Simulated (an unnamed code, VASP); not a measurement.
# One calculation of CdS, two programs

```xyz
2
Lattice="0.0000 2.7268 2.7268 2.7268 0.0000 2.7268 2.7268 2.7268 0.0000" Properties=species:S:1:pos:R:3 pbc="T T T"
Cd    0.0000    0.0000    0.0000
S     2.7268    2.7268    2.7268
```

Alike in both runs: task single point; functional PBE-based screened hybrid with a share of 0.75 of exact exchange and HFSCREEN = 0.5; k mesh 4 × 4 × 4; no spin polarisation.

|  | VASP | unnamed code |
| --- | --- | --- |
| version | VASP 6.6.1 | unnamed code |
| potentials or method | VASP PAW PBE potentials, release 64 (Cd, S) | plane waves |
| plane-wave cutoff (eV) | 520 | 420 |
| occupations | gaussian, width 0.01 eV | fixed |
| valence electrons in the cell | 18 | 26 |

|  | VASP | unnamed code | unnamed code less VASP |
| --- | --- | --- | --- |
| gap on the k mesh at the Fermi level (eV) | 1.96 | 2.00 | +0.043 |
| pressure (GPa) | -0.2 | -0.6 | -0.42 |

VASP's potentials were made for PBE, not for PBE-based screened hybrid. VASP's potentials hold 18 valence electrons a cell and the unnamed code's 26, so a difference there can come from the potentials and not from the codes. The unnamed code's warnings: stress exchange threshold loose, stress scf threshold loose.

The k mesh is coarse, so the values compare programs but aren't converged.

Cost of the runs:

- unnamed code: 6 s of wall time on 4 threads (processor not recorded), started by `dft run input.yaml --threads 4 --pin off --max-ram 3686MiB --backend cpu --events-out ev --progress --plain --runs-dir out`.

Each time is that of a single run on a host shared with other jobs, which can slow it. A run may also have computed things that aren't shown. The unnamed code was a development build.
